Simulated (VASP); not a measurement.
# CdF2 (Fm-3m) in VASP: a series of runs

CdF2 is run at these levels: PBE, r2SCAN; tasks: single point.

Everything below comes from runs of VASP 6.6.1. Logs are shortened: lines on timing, memory, paths and dates and some standing lists are left out, and cuts for length are marked.

### Step 1. The cell of the first run

It takes space group Fm-3m (No. 225, cubic). The conventional cell has a = 5.173 Å, b = 5.173 Å, c = 5.173 Å, α = 90.00°, β = 90.00°, γ = 90.00°. Within 3.0 Å of Cd (site symmetry m-3m) lie 8 F at 2.24 Å. F (site symmetry -43m) has 4 Cd at 2.24 Å and 6 F at 2.59 Å within 3.0 Å.

### Step 2. Single point, PBE (strain -4.0%)

The input, INCAR:

```
SYSTEM = CdF2
ALGO = Normal
EDIFF = 1E-6
ENCUT = 520
GGA = PE
ISIF = 2
ISMEAR = -1
LASPH = .True.
LCHARG = .False.
LREAL = .False.
LWAVE = .False.
NBANDS = 20
NELM = 100
PREC = Accurate
SIGMA = 0.02
```

The input, KPOINTS:

```
k-points
0
Gamma
  8 8 8
  0 0 0
```

The input, POSCAR:

```
CdF2
1.0
    0.0000000000      2.5864105711      2.5864105711
    2.5864105711      0.0000000000      2.5864105711
    2.5864105711      2.5864105711      0.0000000000
Cd F
1 2
Direct
    0.0000000000      0.0000000000      0.0000000000
    0.2500000000      0.2500000000      0.2500000000
    0.7500000000      0.7500000000      0.7500000000
```

Potentials or basis: VASP PAW PBE potentials, release 64 (Cd, F).

The run is started by

```
> cat potpaw_PBE.64/Cd/POTCAR potpaw_PBE.64/F/POTCAR > POTCAR
> mpirun -np 1 vasp_std > vasp.out
```

OUTCAR:

```text
SYSTEM = CdF2
   EDIFF = 1E-6
   ENCUT = 520
   GGA = PE
   ISIF = 2
   ISMEAR = -1
   LASPH = .True.
   LREAL = .False.
   NELM = 100
   PREC = Accurate

 ion  position               nearest neighbor table
   1  0.000  0.000  0.000-   3 2.24   3 2.24   3 2.24   2 2.24   3 2.24   2 2.24   2 2.24   2 2.24

   2  0.250  0.250  0.250-   1 2.24   1 2.24   1 2.24   1 2.24
   3  0.750  0.750  0.750-   1 2.24   1 2.24   1 2.24   1 2.24

  LATTYP: Found a face centered cubic cell.
 ALAT       =     5.1728211422

  Lattice vectors:

 A1 = (   0.0000000000,   2.5864105711,   2.5864105711)
 A2 = (   2.5864105711,   0.0000000000,   2.5864105711)
 A3 = (   2.5864105711,   2.5864105711,   0.0000000000)

Analysis of symmetry for initial positions (statically):
=====================================================================
 Subroutine PRICEL returns:
 Original cell was already a primitive cell.

 Routine SETGRP: Setting up the symmetry group for a
 face centered cubic supercell.

 Subroutine GETGRP returns: Found 48 space group operations
 (whereof 48 operations were pure point group operations)
 out of a pool of 48 trial point group operations.

The static configuration has the point symmetry O_h .

Analysis of symmetry for dynamics (positions and initial velocities):
=====================================================================
 Subroutine PRICEL returns:
 Original cell was already a primitive cell.

 Routine SETGRP: Setting up the symmetry group for a
 face centered cubic supercell.

 Subroutine GETGRP returns: Found 48 space group operations
 (whereof 48 operations were pure point group operations)
 out of a pool of 48 trial point group operations.

The dynamic configuration has the point symmetry O_h .

 Subroutine INISYM returns: Found 48 space group operations
 (whereof 48 operations are pure point group operations),
 and found     1 'primitive' translations

----------------------------------------------------------------------------------------

                                     Primitive cell

  volume of cell :      34.6037

  direct lattice vectors                    reciprocal lattice vectors
     0.000000000  2.586410571  2.586410571    -0.193318109  0.193318109  0.193318109
     2.586410571  0.000000000  2.586410571     0.193318109 -0.193318109  0.193318109
     2.586410571  2.586410571  0.000000000     0.193318109  0.193318109 -0.193318109

  length of vectors
     3.657736908  3.657736908  3.657736908     0.334836786  0.334836786  0.334836786

  position of ions in fractional coordinates (direct lattice)
     0.000000000  0.000000000  0.000000000
     0.250000000  0.250000000  0.250000000
     0.750000000  0.750000000  0.750000000

  ion indices of the primitive-cell ions
   primitive index   ion index
                 1           1
                 2           2
                 3           3

----------------------------------------------------------------------------------------

 KPOINTS: k-points

Automatic generation of k-mesh.
 Grid dimensions read from file:
 generate k-points for:    8    8    8

 Generating k-lattice:

  Cartesian coordinates                     Fractional coordinates (reciprocal lattice)
    -0.024164764  0.024164764  0.024164764     0.125000000  0.000000000  0.000000000
     0.024164764 -0.024164764  0.024164764     0.000000000  0.125000000  0.000000000
     0.024164764  0.024164764 -0.024164764     0.000000000  0.000000000  0.125000000

  Length of vectors
     0.041854598  0.041854598  0.041854598

  Shift w.r.t. Gamma in fractional coordinates (k-lattice)
     0.000000000  0.000000000  0.000000000

 Subroutine IBZKPT returns following result:
 ===========================================

 Found     29 irreducible k-points:

 Following reciprocal coordinates:
            Coordinates               Weight
  0.000000  0.000000  0.000000      1.000000
  0.125000  0.000000  0.000000      8.000000
  0.250000  0.000000  0.000000      8.000000
  0.375000  0.000000  0.000000      8.000000
  0.500000  0.000000  0.000000      4.000000
  0.125000  0.125000  0.000000      6.000000
[... 16 lines left out ...]
  0.500000  0.250000  0.125000     48.000000
 -0.375000  0.250000  0.125000     24.000000
 [... further k-points ...]
   k-points           NKPTS =     29   k-points in BZ     NKDIM =     29   number of bands    NBANDS=     20
   number of dos      NEDOS =    301   number of ions     NIONS =      3
   total plane-waves  NPLWV =  21952
   dimension x,y,z NGX =    28 NGY =   28 NGZ =   28
   dimension x,y,z NGXF=    56 NGYF=   56 NGZF=   56
   ions per type =               1   2
   NGX,Y,Z   is equivalent  to a cutoff of  12.73, 12.73, 12.73 a.u.
   NGXF,Y,Z  is equivalent  to a cutoff of  25.45, 25.45, 25.45 a.u.
 SYSTEM =  CdF2
   PREC   = accura    normal or accurate (medium, high low for compatibility)
   ISTART =      0    job   : 0-new  1-cont  2-samecut
   ICHARG =      2    charge: 1-file 2-atom 10-const
   ISPIN  =      1    spin polarized calculation?
   LNONCOLLINEAR =      F non collinear calculations
   LSORBIT =      F    spin-orbit coupling
   LASPH  =      T    aspherical Exc in radial PAW
   ENCUT  =  520.0 eV  38.22 Ry    6.18 a.u.   6.80  6.80  6.80*2*pi/ulx,y,z
   NELM   =    100;   NELMIN=  2; NELMDL= -5     # of ELM steps
   EDIFF  = 0.1E-05   stopping-criterion for ELM
   LREAL  =      F    real-space projection
   EDIFFG = 0.1E-04   stopping-criterion for IOM
   NSW    =      0    number of steps for IOM
   IBRION =     -1    ionic relax: 0-MD 1-quasi-New 2-CG
   NFREE  =      0    steps in history (QN), initial steepest desc. (CG)
   ISIF   =      2    stress and relaxation
   ISYM   =      2    0-nonsym 1-usesym 2-fastsym
   POTIM  = 0.5000    time-step for ionic-motion
   TEBEG  =    0.0;   TEEND  =   0.0 temperature during run
   PSTRESS=    0.0 pullay stress
   NELECT =      26.0000    total number of electrons
   NUPDOWN=      -1.0000    fix difference up-down
   EMIN   =  10.00;   EMAX   =-10.00  energy-range for DOS
   EFERMI =   0.00;   METHOD = LEGACY
   ISMEAR =    -1;   SIGMA  =   0.02  broadening in eV -4-tet -1-fermi 0-gaus
   EFERMI_NEDOS =   21; number of points for ismear=-14 and -15
   IALGO  =     38    algorithm
   IMIX   =      4    mixing-type and parameters
     AMIX     =   0.40;   BMIX     =  1.00
     AMIX_MAG =   1.60;   BMIX_MAG =  1.00
  volume/ion in A,a.u.               =      11.53        77.84
  Fermi-wavevector in a.u.,A,eV,Ry     =   1.488305  2.812488 30.137592  2.215050
  Thomas-Fermi vector in A             =   2.601356
   LORBIT       =      0    0 simple, 1 ext, 2 COOP (PROOUT), +10 PAW based schemes
   GGA     = PE    functional components
   LHFCALC =     F    Hartree Fock is set to
   AEXX    =    0.0000 exact exchange contribution
   IVDW    =     0    specifies the selected vdW correction
   LEPSILON=     F    determine dielectric tensor
   LRPA    =     F    only Hartree local field effects (RPA)
 non-spin polarized calculation
  energy-cutoff  :      520.00
  volume of cell :       34.60
 maximum number of plane-waves:       950
   NGX = 13   NGY = 13   NGZ = 13

 number of electron      26.0000006 magnetization

 Free energy of the ion-electron system (eV)
  ---------------------------------------------------
  ext. energy  EPLUGINS =         0.00000000
  ---------------------------------------------------
  free energy    TOTEN  =       -10.42383467 eV

  energy without entropy =      -10.42383467  energy(sigma->0) =      -10.42383467

 E-fermi :   0.2353     XC(G=0): -11.0952

 val. band max:       -0.2833517549   @ k =  -0.2500   0.5000   0.2500
 cond. band min:       3.2238644468   @ k =   0.0000   0.0000   0.0000
 fundamental gap:      3.5072162017
 Fermi energy:         0.2352687259

 k-point     1 :       0.0000    0.0000    0.0000
  band No.  band energies     occupation
      1     -21.8715      2.00000
      2     -20.3758      2.00000
      3      -6.4232      2.00000
      4      -6.4232      2.00000
      5      -6.4232      2.00000
      6      -4.6046      2.00000
[... 12 lines left out ...]
     19      20.4898      0.00000
     20      20.4898      0.00000

 k-point     2 :       0.1250    0.0000    0.0000
  band No.  band energies     occupation
      1     -21.8045      2.00000
      2     -20.4379      2.00000
      3      -6.3448      2.00000
      4      -6.3448      2.00000
      5      -6.2031      2.00000
      6      -4.6396      2.00000
[... 12 lines left out ...]
     19      20.1214      0.00000
     20      20.1214      0.00000

 k-point     3 :       0.2500    0.0000    0.0000
  band No.  band energies     occupation
      1     -21.6229      2.00000
      2     -20.6053      2.00000
      3      -6.1593      2.00000
      4      -6.1593      2.00000
      5      -5.6026      2.00000
      6      -4.6772      2.00000
[... 12 lines left out ...]
     19      19.4693      0.00000
     20      20.6471      0.00000

 k-point     4 :       0.3750    0.0000    0.0000
  band No.  band energies     occupation
      1     -21.3753      2.00000
      2     -20.8323      2.00000
      3      -5.9978      2.00000
      4      -5.9978      2.00000
      5      -4.7958      2.00000
      6      -4.6005      2.00000
[... 12 lines left out ...]
     19      18.9624      0.00000
     20      20.0296      0.00000

 k-point     5 :       0.5000    0.0000    0.0000
  band No.  band energies     occupation
      1     -21.1578      2.00000
      2     -21.0385      2.00000
      3      -5.9459      2.00000
      4      -5.9459      2.00000
      5      -4.5069      2.00000
      6      -4.5069      2.00000
[... 12 lines left out ...]
     19      18.7601      0.00000
     20      19.5936      0.00000
[... 353 lines left out ...]
      6      -4.4389      2.00000
[... 12 lines left out ...]
     19      20.4291      0.00000
     20      21.7123      0.00000

 k-point    22 :       0.3750    0.2500    0.1250
  band No.  band energies     occupation
      1     -21.4938      2.00000
      2     -20.7098      2.00000
      3      -6.0150      2.00000
      4      -5.9164      2.00000
      5      -5.1737      2.00000
      6      -5.1316      2.00000
[... 12 lines left out ...]
     19      20.0977      0.00000
     20      22.9596      0.00000

 k-point    23 :       0.5000    0.2500    0.1250
  band No.  band energies     occupation
      1     -21.2934      2.00000
      2     -20.8831      2.00000
      3      -5.9112      2.00000
      4      -5.6985      2.00000
      5      -5.1140      2.00000
      6      -4.6488      2.00000
[... 12 lines left out ...]
     19      19.5465      0.00000
     20      22.7772      0.00000

 k-point    24 :      -0.3750    0.2500    0.1250
  band No.  band energies     occupation
      1     -21.1122      2.00000
      2     -21.0522      2.00000
      3      -5.8761      2.00000
      4      -5.6462      2.00000
      5      -4.8737      2.00000
      6      -4.7149      2.00000
[... 12 lines left out ...]
     19      19.3038      0.00000
     20      22.9542      0.00000

 [... further k-points ...]
[... 5 lines left out ...]
  --------------------------------------------------------------------------------------
  -------------------------------------------------------------------------------------
  Total        5.6720843      5.6720843      5.6720843      0.0000000      0.0000000     -0.0000000
  in kB      262.6218548    262.6218548    262.6218548      0.0000000      0.0000000     -0.0000000
  external PRESSURE =     262.6218548 kB  Pullay stress =       0.0000000 kB

 VOLUME and BASIS-vectors are now :
 -----------------------------------------------------------------------------
  energy-cutoff  :      520.00
  volume of cell :       34.60
      direct lattice vectors                 reciprocal lattice vectors
     0.000000000  2.586410571  2.586410571    -0.193318109  0.193318109  0.193318109
     2.586410571  0.000000000  2.586410571     0.193318109 -0.193318109  0.193318109
     2.586410571  2.586410571  0.000000000     0.193318109  0.193318109 -0.193318109

 POSITION                                       TOTAL-FORCE (eV/Angst)
 -----------------------------------------------------------------------------------
      0.00000      0.00000      0.00000         0.000000      0.000000      0.000000
      1.29321      1.29321      1.29321        -0.000000     -0.000000     -0.000000
      3.87962      3.87962      3.87962         0.000000      0.000000      0.000000
 -----------------------------------------------------------------------------------
    total drift:                                0.000000      0.000000      0.000000

  FREE ENERGIE OF THE ION-ELECTRON SYSTEM (eV)
  ---------------------------------------------------
  free  energy   TOTEN  =       -10.4238346740 eV

  energy  without entropy=      -10.4238346740  energy(sigma->0) =      -10.42383467
```

Run time: 11 s. Hardware: 1 thread of AMD EPYC 9R45 (Zen 5), shared host; peak memory 0.13 GiB.

Results:

```yaml
Free_energy: -10.4238 eV
Pressure: 26.3 GPa
Band_gap_on_the_k_mesh: 3.51 eV (least direct gap 3.82 eV)
```

Caveat: the cell differs from its parent crystal (strain -4.0%); the cell stands under pressure.

### Step 3. Single point, r2SCAN (strain -4.0%)

POSCAR is that of step 2.

The input, INCAR.step1:

```
SYSTEM = CdF2
PREC = Accurate ; ENCUT = 520
ISMEAR = 0 ; SIGMA = 0.01
LREAL = .FALSE. ; LASPH = .TRUE.
NELM = 80 ; NBANDS = 20
GGA = PE ; ALGO = Normal
EDIFF = 1E-4 ; LWAVE = .TRUE.
LCHARG = .FALSE.
```

The input, INCAR.step2:

```
SYSTEM = CdF2
PREC = Accurate ; ENCUT = 520
EDIFF = 1E-7 ; ISMEAR = 0
SIGMA = 0.01 ; LREAL = .FALSE.
LASPH = .TRUE. ; NELM = 80
ALGO = Normal ; ISIF = 2
LWAVE = .FALSE. ; LCHARG = .FALSE.
METAGGA = R2SCAN ; LMIXTAU = .TRUE.
NBANDS = 20 ; ISTART = 1
```

The input, KPOINTS:

```
regular mesh
0
G
  8 8 8
  0 0 0
```

Potentials or basis: VASP PAW PBE potentials, release 64 (Cd, F).

The run is started by

```
> cat potpaw_PBE.64/Cd/POTCAR potpaw_PBE.64/F/POTCAR > POTCAR
> cp INCAR.step1 INCAR
> mpirun -np 1 vasp_std > vasp.out
> cp INCAR.step2 INCAR
> mpirun -np 1 vasp_std > vasp.out
```

Wall time 51 s (1 thread of AMD EPYC 9R45 (Zen 5), shared host); peak memory 0.14 GiB.

It converged, with:

| Item | Value |
| --- | --- |
| Free energy | -33.4365 eV |
| Pressure | 20.6 GPa |
| Band gap on the k mesh | 4.19 eV (least direct gap 4.50 eV) |

Levels at points of the mesh, in eV from the valence-band top:
| k point | band 9 | band 10 | band 11 | band 12 | band 13 | band 14 | band 15 | band 16 | band 17 | band 18 |
| --- | --- | --- | --- | --- | --- | --- | --- | --- | --- | --- |
| (0.00, 0.00, 0.00) | -1.37 | -1.37 | -0.31 | -0.31 | -0.31 | 4.19 | 14.18 | 14.18 | 14.18 | 19.09 |
| (0.50, 0.00, 0.00) | -2.91 | -2.39 | -2.39 | -0.29 | -0.29 | 8.99 | 10.06 | 16.74 | 16.74 | 19.86 |
| (0.50, 0.50, 0.00) | -3.71 | -3.15 | -0.81 | -0.11 | -0.11 | 9.94 | 11.28 | 12.44 | 16.47 | 16.47 |

Caveat: the cell differs from its parent crystal (strain -4.0%); the cell stands under pressure; the PAW data sets were made with another functional, which shifts forces and pressure a little.
